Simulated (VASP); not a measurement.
A run of VASP 6.6.1 is set up as follows.

INCAR

```
SYSTEM = Al
  ALGO = Fast
  EDIFF = 1E-6
  ENCUT = 520
  GGA = PE
  ISIF = 2
  ISMEAR = 0
  LASPH = .TRUE.
  LCHARG = .FALSE.
  LREAL = .FALSE.
  LWAVE = .FALSE.
  NBANDS = 8
  NELM = 100
  PREC = Accurate
  SIGMA = 0.15
```

Contents of KPOINTS:

```
k-points
0
G
  28 28 28
  0 0 0
```

Contents of POSCAR:

```
Al
1.0
   -1.2453339818      1.6396096054      1.6396096054
    1.6396096054     -1.2453339818      1.6396096054
    1.6396096054      1.6396096054     -1.2453339818
Al
1
Direct
    0.0000000000      0.0000000000      0.0000000000
```

Potentials or basis: VASP PAW PBE potentials, release 64 (Al).

Command:

```sh
$ cat potpaw_PBE.64/Al/POTCAR > POTCAR
$ mpirun -np 1 vasp_std > vasp.out
```

Q: What does it give for the pressure?

A: 8.2 GPa.

Q: Predict the band gap on the k mesh.

A: Zero (an odd number of electrons rules out a gap without spin polarisation).

Stress tensor (GPa, compression positive):
```
 8.17 -3.89 -3.89
-3.89  8.17 -3.89
-3.89 -3.89  8.17
```

Caveat: the cell stands under pressure.

The PBE single point behind this needed 1.9 min of wall time on one MPI rank of Intel Xeon 6975P-C (Granite Rapids). The host was shared, so the time is rough.
